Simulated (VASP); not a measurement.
# BiP (P6_3/mmc) in VASP: a series of runs

The runs below take BiP through relaxation of shape and atoms at fixed volume, with PBE.

All numbers are computed with VASP 6.6.1; they aren't measurements. Logs are shortened: lines on timing, memory, paths and dates and some standing lists are left out, and cuts for length are marked.

**1. The cell of the first run**

It takes space group P6_3/mmc (No. 194, hexagonal). Conventional cell: a = 4.023 Å, b = 4.023 Å, c = 7.168 Å, α = 90.00°, β = 90.00°, γ = 120.00°. Within 4.1 Å of Bi (site symmetry -3m) lie 6 P at 2.93 Å and 8 Bi at 3.58 to 4.02 Å. Within 4.1 Å of P (site symmetry -6m2) lie 6 Bi at 2.93 Å and 6 P at 4.02 Å.

**2. Relaxation of shape and atoms at fixed volume, PBE (25.11 Å³/atom)**

File INCAR:

```
ALGO = Normal
EDIFF = 1E-6
EDIFFG = -0.01
ENCUT = 600
GGA = PE
IBRION = 2
ISIF = 4
ISMEAR = 0
LASPH = T
LCHARG = F
LREAL = F
LWAVE = F
NELM = 100
NSW = 60
PREC = Accurate
SIGMA = 0.05
```

File KPOINTS:

```
k-points
0
Gamma
  10 10 6
```

File POSCAR:

```
BiP
1.0
    4.0227153319      0.0000000000      0.0000000000
   -2.0113576660      3.4837736696      0.0000000000
    0.0000000000      0.0000000000      7.1680458104
Bi P
2 2
Direct
    0.0000000000      0.0000000000      0.0000000000
    0.0000000000      0.0000000000      0.5000000000
    0.3333333333      0.6666666667      0.2500000000
    0.6666666667      0.3333333333      0.7500000000
```

Potentials or basis: VASP PAW PBE potentials, release 64 (Bi_d, P).

The run is started by

```sh
> cat potpaw_PBE.64/Bi_d/POTCAR potpaw_PBE.64/P/POTCAR > POTCAR
> mpirun -np 1 vasp_std > vasp.out
```

OUTCAR:

```text
EDIFF = 1E-6
   EDIFFG = -0.01
   ENCUT = 600
   GGA = PE
   IBRION = 2
   ISIF = 4
   ISMEAR = 0
   LASPH = T
   LREAL = F
   NELM = 100
   NSW = 60
   PREC = Accurate

 ion  position               nearest neighbor table
   1  0.000  0.000  0.000-   3 2.93   4 2.93   4 2.93   3 2.93   4 2.93   3 2.93   2 3.58   2 3.58

   2  0.000  0.000  0.500-   3 2.93   4 2.93   4 2.93   3 2.93   4 2.93   3 2.93   1 3.58   1 3.58

   3  0.333  0.667  0.250-   1 2.93   2 2.93   1 2.93   2 2.93   1 2.93   2 2.93
   4  0.667  0.333  0.750-   1 2.93   2 2.93   1 2.93   2 2.93   1 2.93   2 2.93

  LATTYP: Found a hexagonal cell.
 ALAT       =     4.0227153319
 C/A-ratio  =     1.7818923834

  Lattice vectors:

 A1 = (   4.0227153319,   0.0000000000,   0.0000000000)
 A2 = (  -2.0113576660,   3.4837736696,   0.0000000000)
 A3 = (   0.0000000000,   0.0000000000,   7.1680458104)

Analysis of symmetry for initial positions (statically):
=====================================================================
 Subroutine PRICEL returns:
 Original cell was already a primitive cell.

 Routine SETGRP: Setting up the symmetry group for a
 hexagonal supercell.

 Subroutine GETGRP returns: Found 24 space group operations
 (whereof 12 operations were pure point group operations)
 out of a pool of 24 trial point group operations.

The static configuration has the point symmetry D_3d.
 The point group associated with its full space group is D_6h.

Analysis of symmetry for dynamics (positions and initial velocities):
=====================================================================
 Subroutine PRICEL returns:
 Original cell was already a primitive cell.

 Routine SETGRP: Setting up the symmetry group for a
 hexagonal supercell.

 Subroutine GETGRP returns: Found 24 space group operations
 (whereof 12 operations were pure point group operations)
 out of a pool of 24 trial point group operations.

The dynamic configuration has the point symmetry D_3d.
 The point group associated with its full space group is D_6h.

 Subroutine INISYM returns: Found 24 space group operations
 (whereof 12 operations are pure point group operations),
 and found     1 'primitive' translations

----------------------------------------------------------------------------------------

                                     Primitive cell

  volume of cell :     100.4546

  direct lattice vectors                    reciprocal lattice vectors
     4.022715332  0.000000000  0.000000000     0.248588309  0.143522527  0.000000000
    -2.011357666  3.483773670  0.000000000     0.000000000  0.287045054  0.000000000
     0.000000000  0.000000000  7.168045810     0.000000000  0.000000000  0.139508037

  length of vectors
     4.022715332  4.022715332  7.168045810     0.287045054  0.287045054  0.139508037

  position of ions in fractional coordinates (direct lattice)
     0.000000000  0.000000000  0.000000000
     0.000000000  0.000000000  0.500000000
     0.333333333  0.666666667  0.250000000
     0.666666667  0.333333333  0.750000000

  ion indices of the primitive-cell ions
   primitive index   ion index
                 1           1
                 2           2
                 3           3
                 4           4

----------------------------------------------------------------------------------------

 KPOINTS: k-points

Automatic generation of k-mesh.
 Grid dimensions read from file:
 generate k-points for:   10   10    6

 Generating k-lattice:

  Cartesian coordinates                     Fractional coordinates (reciprocal lattice)
     0.024858831  0.014352253  0.000000000     0.100000000  0.000000000  0.000000000
     0.000000000  0.028704505  0.000000000     0.000000000  0.100000000  0.000000000
     0.000000000  0.000000000  0.023251339     0.000000000  0.000000000  0.166666667

  Length of vectors
     0.028704505  0.028704505  0.023251339

  Shift w.r.t. Gamma in fractional coordinates (k-lattice)
     0.000000000  0.000000000  0.000000000

 Subroutine IBZKPT returns following result:
 ===========================================

 Found     56 irreducible k-points:

 Following reciprocal coordinates:
            Coordinates               Weight
  0.000000  0.000000  0.000000      1.000000
  0.100000 -0.000000  0.000000      6.000000
  0.200000 -0.000000  0.000000      6.000000
  0.300000 -0.000000  0.000000      6.000000
  0.400000 -0.000000  0.000000      6.000000
  0.500000 -0.000000  0.000000      3.000000
[... 16 lines left out ...]
  0.300000  0.100000  0.166667     24.000000
  0.400000  0.100000  0.166667     24.000000
 [... further k-points ...]
   k-points           NKPTS =     56   k-points in BZ     NKDIM =     56   number of bands    NBANDS=     24
   number of dos      NEDOS =    301   number of ions     NIONS =      4
   total plane-waves  NPLWV =  61440
   dimension x,y,z NGX =    32 NGY =   32 NGZ =   60
   dimension x,y,z NGXF=    64 NGYF=   64 NGZF=  120
   ions per type =               2   2
   NGX,Y,Z   is equivalent  to a cutoff of  13.22, 13.22, 13.92 a.u.
   NGXF,Y,Z  is equivalent  to a cutoff of  26.45, 26.45, 27.83 a.u.
 SYSTEM =  unknown system
   PREC   = accura    normal or accurate (medium, high low for compatibility)
   ISTART =      0    job   : 0-new  1-cont  2-samecut
   ICHARG =      2    charge: 1-file 2-atom 10-const
   ISPIN  =      1    spin polarized calculation?
   LNONCOLLINEAR =      F non collinear calculations
   LSORBIT =      F    spin-orbit coupling
   LASPH  =      T    aspherical Exc in radial PAW
   ENCUT  =  600.0 eV  44.10 Ry    6.64 a.u.   8.03  8.03 14.32*2*pi/ulx,y,z
   NELM   =    100;   NELMIN=  2; NELMDL= -5     # of ELM steps
   EDIFF  = 0.1E-05   stopping-criterion for ELM
   LREAL  =      F    real-space projection
   EDIFFG = -.1E-01   stopping-criterion for IOM
   NSW    =     60    number of steps for IOM
   IBRION =      2    ionic relax: 0-MD 1-quasi-New 2-CG
   NFREE  =      1    steps in history (QN), initial steepest desc. (CG)
   ISIF   =      4    stress and relaxation
   ISYM   =      2    0-nonsym 1-usesym 2-fastsym
   POTIM  = 0.5000    time-step for ionic-motion
   TEBEG  =    0.0;   TEEND  =   0.0 temperature during run
   PSTRESS=    0.0 pullay stress
   NELECT =      40.0000    total number of electrons
   NUPDOWN=      -1.0000    fix difference up-down
   EMIN   =  10.00;   EMAX   =-10.00  energy-range for DOS
   EFERMI =   0.00;   METHOD = LEGACY
   ISMEAR =     0;   SIGMA  =   0.05  broadening in eV -4-tet -1-fermi 0-gaus
   EFERMI_NEDOS =   21; number of points for ismear=-14 and -15
   IALGO  =     38    algorithm
   IMIX   =      4    mixing-type and parameters
     AMIX     =   0.40;   BMIX     =  1.00
     AMIX_MAG =   1.60;   BMIX_MAG =  1.00
  volume/ion in A,a.u.               =      25.11       169.48
  Fermi-wavevector in a.u.,A,eV,Ry     =   1.204402  2.275990 19.736398  1.450584
  Thomas-Fermi vector in A             =   2.340128
   LORBIT       =      0    0 simple, 1 ext, 2 COOP (PROOUT), +10 PAW based schemes
   GGA     = PE    functional components
   LHFCALC =     F    Hartree Fock is set to
   AEXX    =    0.0000 exact exchange contribution
   IVDW    =     0    specifies the selected vdW correction
   LEPSILON=     F    determine dielectric tensor
   LRPA    =     F    only Hartree local field effects (RPA)
 conjugate gradient relaxation of ions
 non-spin polarized calculation
 Gauss-broadening in eV      SIGMA  =   0.05
  energy-cutoff  :      600.00
  volume of cell :      100.45
 maximum number of plane-waves:      3386
   NGX = 17   NGY = 17   NGZ = 29

--------------------------------------- Ionic step        1  -------------------------------------------

 number of electron      40.0000000 magnetization

 Free energy of the ion-electron system (eV)
  ---------------------------------------------------
  ext. energy  EPLUGINS =         0.00000000
  ---------------------------------------------------
  free energy    TOTEN  =       -17.72147284 eV

  energy without entropy =      -17.72057552  energy(sigma->0) =      -17.72102418

------------------------ aborting loop because EDIFF is reached ----------------------------------------

  FORCE on cell =-STRESS in cart. coord.  units (eV):
  Direction    XX          YY          ZZ          XY          YZ          ZX
  --------------------------------------------------------------------------------------
  -------------------------------------------------------------------------------------
  Total        0.8127969      0.8127969      1.0843463     -0.0000000     -0.0000000      0.0000000
  in kB       12.9635100     12.9635100     17.2945226     -0.0000000     -0.0000000      0.0000000
  external PRESSURE =      14.4071809 kB  Pullay stress =       0.0000000 kB

 VOLUME and BASIS-vectors are now :
 -----------------------------------------------------------------------------
  energy-cutoff  :      600.00
  volume of cell :      100.45
      direct lattice vectors                 reciprocal lattice vectors
     4.022715332  0.000000000  0.000000000     0.248588309  0.143522527  0.000000000
    -2.011357666  3.483773670  0.000000000     0.000000000  0.287045054  0.000000000
     0.000000000  0.000000000  7.168045810     0.000000000  0.000000000  0.139508037
[... 39 lines left out ...]
 POSITION                                       TOTAL-FORCE (eV/Angst)
 -----------------------------------------------------------------------------------
      0.00000     -0.00000      0.00000         0.000000     -0.000000     -0.000000
      0.00000     -0.00000      3.59185         0.000000     -0.000000     -0.000000
     -0.00000      2.31998      1.79593         0.000000      0.000000      0.000000
      2.00916      1.15999      5.38778        -0.000000     -0.000000      0.000000
 -----------------------------------------------------------------------------------
    total drift:                                0.000000     -0.000000      0.000000

  FREE ENERGIE OF THE ION-ELECTRON SYSTEM (eV)
  ---------------------------------------------------
  free  energy   TOTEN  =       -17.7218771399 eV

  energy  without entropy=      -17.7210272348  energy(sigma->0) =      -17.72145219

--------------------------------------- Ionic step        3  -------------------------------------------

 number of electron      40.0000001 magnetization

 Free energy of the ion-electron system (eV)
  ---------------------------------------------------
  ext. energy  EPLUGINS =         0.00000000
  ---------------------------------------------------
  free energy    TOTEN  =       -17.72192353 eV

  energy without entropy =      -17.72110859  energy(sigma->0) =      -17.72151606

 E-fermi :   7.1940     XC(G=0): -10.1008

 val. band max:        7.1652084755   @ k =   0.4000  -0.0000   0.0000
 cond. band min:       7.1994025947   @ k =   0.1000  -0.0000   0.3333
 fundamental gap:      0.0341941192
 Fermi energy:         7.1940385204

 k-point     1 :       0.0000    0.0000    0.0000
  band No.  band energies     occupation
      1     -16.0325      2.00000
      2     -15.9808      2.00000
      3     -15.9808      2.00000
      4     -15.9735      2.00000
      5     -15.9735      2.00000
      6     -15.9673      2.00000
[... 16 lines left out ...]
     23       8.9884      0.00000
     24       9.6362      0.00000
[... 598 lines left out ...]
      2     -15.9970      2.00000
      3     -15.9786      2.00000
      4     -15.9750      2.00000
      5     -15.9713      2.00000
      6     -15.9498      2.00000
[... 16 lines left out ...]
     23       9.2253      0.00000
     24      10.7794      0.00000

 [... further k-points ...]

------------------------ aborting loop because EDIFF is reached ----------------------------------------

  FORCE on cell =-STRESS in cart. coord.  units (eV):
  Direction    XX          YY          ZZ          XY          YZ          ZX
  --------------------------------------------------------------------------------------
  -------------------------------------------------------------------------------------
  Total        0.8476600      0.8476600      0.8175690     -0.0000000      0.0000000      0.0000000
  in kB       13.5195504     13.5195504     13.0396221     -0.0000000      0.0000000      0.0000000
  external PRESSURE =      13.3595743 kB  Pullay stress =       0.0000000 kB

 VOLUME and BASIS-vectors are now :
 -----------------------------------------------------------------------------
  energy-cutoff  :      600.00
  volume of cell :      100.45
      direct lattice vectors                 reciprocal lattice vectors
     4.015209918 -0.000000000  0.000000000     0.249052981  0.143790806 -0.000000000
    -2.007604959  3.477273791  0.000000000     0.000000000  0.287581611  0.000000000
     0.000000000 -0.000000000  7.194868532     0.000000000  0.000000000  0.138987946

 POSITION                                       TOTAL-FORCE (eV/Angst)
 -----------------------------------------------------------------------------------
      0.00000     -0.00000      0.00000         0.000000     -0.000000      0.000000
      0.00000     -0.00000      3.59743         0.000000     -0.000000      0.000000
     -0.00000      2.31818      1.79872        -0.000000      0.000000     -0.000000
      2.00760      1.15909      5.39615         0.000000     -0.000000     -0.000000
 -----------------------------------------------------------------------------------
    total drift:                                0.000000     -0.000000      0.000000

  FREE ENERGIE OF THE ION-ELECTRON SYSTEM (eV)
  ---------------------------------------------------
  free  energy   TOTEN  =       -17.7219235289 eV

  energy  without entropy=      -17.7211085913  energy(sigma->0) =      -17.72151606

 reached required accuracy - stopping structural energy minimisation
```

Run time: 1.9 min. Hardware: 1 thread of Intel Xeon 6975P-C (Granite Rapids), shared host; peak memory 0.32 GiB.

Results:

- Free energy: -17.7219 eV
- Energy gained by relaxing: 0.1 meV/atom
- Ionic steps: 3
- Pressure after relaxing: 1.3 GPa
- Band gap on the k mesh: zero (bands 20 and 21 overlap by 1.02 eV)

Step by step:
| step | energy change (eV) | largest force (eV/Å) | pressure (GPa) | volume (Å³) |
| --- | --- | --- | --- | --- |
| 1 | 0.0000 | 0.0000 | 1.44 | 100.45 |
| 2 | -0.0004 | 0.0000 | 1.37 | 100.45 |
| 3 | -0.0005 | 0.0000 | 1.34 | 100.45 |

Final structure:
```
Bi P
1.0
     4.01521    0.00000    0.00000
    -2.00760    3.47727    0.00000
     0.00000    0.00000    7.19487
Bi P
2 2
Direct
  0.00000 0.00000 0.00000
  0.00000 0.00000 0.50000
  0.33333 0.66667 0.25000
  0.66667 0.33333 0.75000
```

Levels at points of the mesh, in eV from the Fermi level:
```csv
k point,band 16,band 17,band 18,band 19,band 20,band 21,band 22,band 23,band 24
"(0.00, 0.00, 0.00)",-1.63,-1.63,-0.57,-0.57,0.06,0.86,1.79,1.79,2.44
"(0.50, 0.00, 0.00)",-5.00,-3.32,-0.86,-0.83,-0.77,-0.16,0.16,1.40,3.82
"(0.00, 0.00, 0.50)",-1.23,-1.15,-1.15,-1.15,-1.15,2.03,2.03,2.03,2.03
"(0.50, 0.00, 0.50)",-3.85,-3.01,-3.01,-2.56,-2.56,1.78,1.78,2.90,2.90
```

Caveat: spin-orbit coupling is left out, which moves the levels of the heavy elements.

(Part 1 of 2 ends here.)

The gap in the log of VASP goes by the Fermi energy; the results here count the filled bands.